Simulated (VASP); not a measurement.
Set up this calculation in VASP 6.6.1, as the native input.

* Task: single point
* Functional: PBEsol
* Potentials or basis: VASP PAW PBE potentials, release 64 (As)
* Cutoff: 500 eV
* k mesh: 8 × 8 × 11
* Occupations: fermi-dirac, width 0.1 eV
* Spin: no spin polarisation
* Dipole correction: no
* Further INCAR settings: ALGO = Normal; EDIFF = 1e-06; NBANDS = 14

The structure of As lies in POSCAR:

```
As
1.0
    4.7589863097      0.0000000000      0.0000000000
   -2.3794931548      4.1214030405      0.0000000000
    0.0000000000      0.0000000000      2.7711675513
As
3
Direct
    0.0000000000      0.0000000000      0.0000000000
    0.3333333333      0.6666666667      0.5000000000
    0.6666666667      0.3333333333      0.5000000000
```

This isn't the form of As at room conditions, which is rhombohedral.

The input as run:

INCAR

```
PREC = Accurate
ENCUT = 500
EDIFF = 1E-6
ISMEAR = -1
SIGMA = 0.1
LREAL = F
LASPH = T
NELM = 120
ALGO = Normal
ISIF = 2
LWAVE = F
LCHARG = T
GGA = PS
LELF = T
LVHAR = T
NBANDS = 14
GGA_COMPAT = F
```

KPOINTS

```
regular mesh
0
Gamma
  8 8 11
```

Potentials or basis: VASP PAW PBE potentials, release 64 (As).

Launch:

```bash
$ cat potpaw_PBE.64/As/POTCAR > POTCAR
$ mpirun -np 1 vasp_std > vasp.out
```

It gave:

```
Pressure               : 1.4 GPa
Band gap on the k mesh : zero (an odd number of electrons rules out a gap without spin polarisation)
```

Caveat: the PAW data sets were made with another functional, which shifts forces and pressure a little; an odd number of electrons without spin polarisation forces a metal; a magnetic or distorted state may lie lower.

Wall time 21 s on 1 thread of Intel(R) Xeon(R) Processor (Emerald Rapids), with other jobs on the host, peak memory 0.18 GiB.
